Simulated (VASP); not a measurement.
# AlAs: single point with PBEsol

Slab: AlAs, a slab with vacuum.

```
CELL_PARAMETERS angstrom
3.74548 0.00000 0.00000
1.87274 3.24368 0.00000
0.00000 0.00000 23.58726
ATOMIC_POSITIONS crystal
Al 0.33333 0.33333 0.46759
Al 0.00000 0.00000 0.59724
As 0.00000 0.00000 0.40276
As 0.66667 0.66667 0.53241
```

```json
{"Program": "VASP 6.6.1", "Task": "single point", "Functional": "PBEsol", "Potentials or basis": "VASP PAW PBE potentials, release 64 (Al, As)", "Cutoff": "400 eV", "k mesh": "4 × 4 × 1", "Occupations": "fermi-dirac, width 0.1 eV", "Spin": "no spin polarisation"}
```

```yaml
Largest_force: 0.553 eV/Å
Band_gap_on_the_k_mesh: zero (band 8 reaches -1.05 eV, above the bottom of band 9 at -2.12 eV)
```

Forces in eV/Å, atoms in the order of the input:
```
Al   0.000  0.000 -0.347
Al   0.000  0.000 -0.524
As   0.000  0.000  0.317
As   0.000  0.000  0.553
```

Levels at points of the mesh, in eV from the Fermi level:
```csv
k point,band 4,band 5,band 6,band 7,band 8,band 9,band 10,band 11,band 12,band 13
"(0.00, 0.00, 0.00)",-2.66,-0.23,-0.23,-0.01,0.88,0.88,2.62,3.79,4.01,4.01
"(0.50, 0.00, 0.00)",-4.79,-3.21,-2.05,-1.67,-0.58,-0.19,1.20,1.97,3.59,4.19
```

Run time: 25 s on 1 thread of Intel(R) Xeon(R) Platinum 8488C (Sapphire Rapids) (shared host), peak memory 0.27 GiB.

Caveat: the k points lie up to 0.48 Å⁻¹ apart; the PAW data sets were made with another functional, which shifts forces and pressure a little.
